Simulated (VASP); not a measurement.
Runs of VASP 6.6.1 on LiF. The structure is that of space group Fm-3m (No. 225), or close to it. The cells are those of the table. 

```csv
cell,gap on the mesh (eV),pressure (GPa)
"a = 2.708 Å, angles 60.0°, 2 atoms",10.33,5.6
"a = 2.818 Å, angles 60.0°, 2 atoms",(b),-5.0
"a = 2.791 Å, angles 60.0°, 2 atoms",(a),-2.9
"a = 2.845 Å, angles 60.0°, 2 atoms",8.86,(c)
```

Alike in all rows: task single point; level LDA; potentials or basis VASP PAW LDA potentials, release 64 (Li_sv, F); no spin polarisation; k mesh 10 × 10 × 10; cutoff (eV) 750; smearing gaussian 0.02 eV.

Task: Fill in the values left out.

Result: (a) 9.39; (b) 9.12; (c) -6.7.

Caveats: the cell stands under tension (at least some runs); the cell stands under pressure (at least some runs).

A k mesh can miss the band edges.

Timing: 4 timed runs behind this (LDA single point; inputs of 2 atoms) took 7.5 to 14 s of wall time each, on one MPI rank of Intel Xeon 8481C. Launch command: `mpirun -np 1 vasp_std > vasp.out`. The hosts were shared with other jobs.
